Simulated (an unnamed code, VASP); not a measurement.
**One calculation of Ta2N, two programs**

The input INCAR:

```
SYSTEM = Ta2N
PREC = Accurate
ENCUT = 520
EDIFF = 1E-6
ISMEAR = 0
SIGMA = 0.15
LREAL = .False.
LASPH = .True.
NELM = 80
ALGO = Normal
ISIF = 2
LWAVE = .False.
LCHARG = .True.
LELF = .True.
LVHAR = .True.
NBANDS = 50
```

Contents of KPOINTS:

```
Automatic mesh
0
Gamma
  9 9 8
  0 0 0
```

POSCAR

```
Ta2N
1.0
    5.1945250684      0.0000000000      0.0000000000
   -2.5972625342      4.4985906699      0.0000000000
    0.0000000000      0.0000000000      4.9483045802
Ta N
6 3
Direct
    0.7147405334      0.7147405334      0.7526041962
    0.0000000000      0.2852594666      0.7526041962
    0.2852594666      0.0000000000      0.7526041962
    0.2852594666      0.2852594666      0.2473958038
    0.0000000000      0.7147405334      0.2473958038
    0.7147405334      0.0000000000      0.2473958038
    0.6666666667      0.3333333333      0.5000000000
    0.3333333333      0.6666666667      0.5000000000
    0.0000000000      0.0000000000      0.0000000000
```

Input for the unnamed code:

```yaml
crystal:
  lattice:
    - [5.1945250684, 0.0, 0.0]
    - [-2.5972625342, 4.4985906699, 0.0]
    - [0.0, 0.0, 4.9483045802]
  atoms:
    - { symbol: Ta, position: [0.7147405334, 0.7147405334, 0.7526041962] }
    - { symbol: Ta, position: [0.0, 0.2852594666, 0.7526041962] }
    - { symbol: Ta, position: [0.2852594666, 0.0, 0.7526041962] }
    - { symbol: Ta, position: [0.2852594666, 0.2852594666, 0.2473958038] }
    - { symbol: Ta, position: [0.0, 0.7147405334, 0.2473958038] }
    - { symbol: Ta, position: [0.7147405334, 0.0, 0.2473958038] }
    - { symbol: "N", position: [0.6666666667, 0.3333333333, 0.5] }
    - { symbol: "N", position: [0.3333333333, 0.6666666667, 0.5] }
    - { symbol: "N", position: [0.0, 0.0, 0.0] }
basis:
  ecutwfc: 520.0
kpoints:
  mp_grid: { grid: [9, 9, 8] }
hamiltonian:
  xc: lda
  pseudopotentials: { kind: paw, paw: { folder: soft_1 } }
scf:
  occupations: { method: gaussian, width: 0.15 }
output:
  forces: true
  stress: true
  eigenvalues: true
```

Alike in both runs: task single point; functional LDA; k mesh 9 × 9 × 8; occupations gaussian, width 0.15 eV; no spin polarisation.

```csv
,VASP,unnamed code
version,VASP 6.6.1,unnamed code
potentials or method,"VASP PAW LDA potentials, release 64 (Ta_pv, N), cutoff 520 eV","scalar-relativistic, plane waves, PAW"
valence electrons in the cell,81,93
```

The unnamed code gave:

- gap on the k mesh at the Fermi level (eV): none
- rms of the force components (eV/Å): 4.758

Q: Which values does VASP return?

A: gap on the k mesh at the Fermi level (eV): none; rms of the force components (eV/Å): 4.810.

LDA's correlation is that of Perdew and Zunger in VASP and of Perdew and Wang (1992) in the unnamed code. Atom by atom the forces differ by 0.052 eV/Å (rms over components). A gap of «none» marks a metal or a gap that the smearing closes. VASP's potentials hold 81 valence electrons a cell and the unnamed code's 93, so a difference there can come from the potentials and not from the codes.

Spin-orbit coupling is off throughout.

Cost of the runs:

|  | unnamed code | VASP |
| --- | --- | --- |
| wall time | 8.8 s | not given |
| run on | 4 threads | 1 core |
| processor | AMD EPYC 7R43 (Zen 3) | AMD EPYC 9R45 (Zen 5) |
| launch command | `dft run input.yaml --threads 4 --pin off --max-ram 8192MiB --backend cpu --events-out ev --progress --plain --runs-dir out` | `mpirun -np 1 vasp_std > vasp.out` |

Each run was timed once on a shared host, so it is rough. A run may also have computed things that aren't shown. The unnamed code was a development build. These times show the scale of the cost.
